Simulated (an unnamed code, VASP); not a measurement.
## One calculation of Ag, two programs

POSCAR

```
Ag
1.0
    0.0000000000      2.0431000000      1.9920225000
    2.0431000000      0.0000000000      1.9920225000
    2.0431000000      2.0431000000      0.0000000000
Ag
1
Direct
    0.0000000000      0.0000000000      0.0000000000
```

Contents of INCAR.step1:

```
SYSTEM = Ag
ALGO = Normal
EDIFF = 1E-4
ENCUT = 520
GGA = PE
ISMEAR = 0
LASPH = .True.
LCHARG = .False.
LREAL = .False.
LWAVE = .True.
NBANDS = 12
NELM = 80
PREC = Accurate
SIGMA = 0.15
```

INCAR.step2

```
SYSTEM = Ag
ALGO = Normal
EDIFF = 1E-6
ENCUT = 520
ISIF = 2
ISMEAR = 0
ISTART = 1
LASPH = .True.
LCHARG = .True.
LELF = .True.
LMIXTAU = .True.
LREAL = .False.
LVHAR = .True.
LWAVE = .False.
METAGGA = R2SCAN
NBANDS = 12
NELM = 80
PREC = Accurate
SIGMA = 0.15
```

The input KPOINTS:

```
k-points
0
Gamma
  20 20 20
  0 0 0
```

Input for the unnamed code:

```yaml
crystal:
  lattice:
    - [0.0, 2.0431, 1.9920225]
    - [2.0431, 0.0, 1.9920225]
    - [2.0431, 2.0431, 0.0]
  atoms:
    - { symbol: Ag, position: [0.0, 0.0, 0.0] }
basis:
  ecutwfc: 500
kpoints:
  mp_grid: { grid: [20, 20, 20] }
hamiltonian:
  xc: r2scan
scf:
  occupations: { method: gaussian, width: 0.15 }
output:
  forces: true
  stress: true
  eigenvalues: true
```

Change from the starting cell: strain +0.000 along x and y, -0.025 along z, atoms carried along.

Alike in both runs: task single point; functional r2SCAN; k mesh 20 × 20 × 20; occupations gaussian, width 0.15 eV; no spin polarisation.

|  | VASP | unnamed code |
| --- | --- | --- |
| version | VASP 6.6.1 | unnamed code |
| potentials or method | VASP PAW PBE potentials, release 64 (Ag) | scalar-relativistic, plane waves, PAW |
| plane-wave cutoff (eV) | 520 | 500 |
| valence electrons in the cell | 11 | 19 |

VASP gave:

| Quantity | Value |
| --- | --- |
| gap on the k mesh at the Fermi level (eV) | none |
| pressure (GPa) | 4.7 |
| traceless stress, the component that is largest in VASP (GPa) | 0.65 |

Q: What did the unnamed code give for the same quantities?

A: gap on the k mesh at the Fermi level (eV): none; pressure (GPa): 4.5; traceless stress, the component that is largest in VASP (GPa): 0.63.

VASP's potentials were made for PBE, not for r2SCAN. A gap of «none» marks a metal or a gap that the smearing closes. VASP's potentials hold 11 valence electrons a cell and the unnamed code's 19, so a difference there can come from the potentials and not from the codes.

Time and hardware:

|  | unnamed code | VASP |
| --- | --- | --- |
| wall time | 16 s | not given |
| run on | 1 thread | 1 core |
| processor | AMD EPYC 7R43 (Zen 3) | Intel Xeon 6975P-C (Granite Rapids) |
| launch command | `dft run input.yaml --threads 1 --pin off --max-ram 2560MiB --backend cpu --events-out ev --progress --plain --runs-dir out` | `mpirun -np 1 vasp_std > vasp.out` |

Each time is that of a single run on a host shared with other jobs, which can slow it. A time includes anything else that the run computed. The unnamed code was a development build.
